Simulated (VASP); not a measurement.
**WC: relaxation of cell and atoms with PBEsol**

WC:

```
W C
1.0
     0.00000    2.19268    2.19268
     2.19268    0.00000    2.19268
     2.19268    2.19268    0.00000
W C
1 1
Direct
  0.00000 0.00000 0.00000
  0.50000 0.50000 0.50000
```

| Item | Value |
| --- | --- |
| Program | VASP 6.6.1 |
| Task | relaxation of cell and atoms |
| Functional | PBEsol |
| Potentials or basis | VASP PAW PBE potentials, release 64 (W_sv, C) |
| Cutoff | 600 eV |
| k mesh | 10 × 10 × 10 |
| Occupations | fermi-dirac, width 0.1 eV |
| Spin | no spin polarisation |
| Target pressure | 20 GPa |
| Dipole correction | no |
| Further INCAR settings | ALGO = Normal; EDIFF = 1e-07; IBRION = 2; EDIFFG = -0.01; NSW = 80; ISIF = 3 |

- Relaxed volume: 9.82 Å³/atom
- Relaxed cell: a = 3.028 Å, b = 3.028 Å, c = 3.028 Å, α = 60.00°, β = 60.00°, γ = 60.00°
- Space group after relaxing (to 0.1 Å): Fm-3m (No. 225)
- Energy change on relaxing (the run minimises the enthalpy): +20.3 meV/atom
- Ionic steps: 5
- Pressure after relaxing: 20.0 GPa

Step by step:
```
step  energy change (eV)  largest force (eV/Å)  pressure (GPa)  volume (Å³)
   1              0.0000                0.0000           -9.22        21.08
   2              2.1754                0.0000          183.99        15.74
   3              0.0258                0.0000           16.95        19.76
   4              0.0369                0.0000           19.29        19.66
   5              0.0406                0.0000           20.00        19.63
```

Final structure:
```yaml
crystal:
  lattice:
    - [0.00000, 2.14111, 2.14111]
    - [2.14111, 0.00000, 2.14111]
    - [2.14111, 2.14111, 0.00000]
  atoms:
    - { symbol: W, position: [0.00000, 0.00000, 0.00000] }
    - { symbol: C, position: [0.50000, 0.50000, 0.50000] }
```

Levels at points of the mesh, in eV from the Fermi level:
| k point | band 6 | band 7 | band 8 | band 9 | band 10 | band 11 | band 12 | band 13 |
| --- | --- | --- | --- | --- | --- | --- | --- | --- |
| (0.00, 0.00, 0.00) | -3.07 | -3.07 | -3.07 | -1.20 | -1.20 | -1.20 | -1.07 | -1.07 |
| (0.50, 0.00, 0.00) | -10.48 | -7.13 | -7.13 | 1.18 | 1.18 | 2.61 | 4.98 | 9.60 |
| (0.50, 0.50, 0.00) | -6.39 | -5.77 | -2.62 | -2.62 | 0.96 | 2.56 | 2.56 | 6.12 |

It took 60 s on 1 thread of Intel Xeon 8481C, on a shared host, peak memory 0.18 GiB.

Caveat: the cell is relaxed towards a set pressure, so the run minimises the enthalpy, not the energy; the highest band is partly filled, so the run has too few bands; the PAW data sets were made with another functional, which shifts forces and pressure a little; spin-orbit coupling is left out, which moves the levels of the heavy elements.
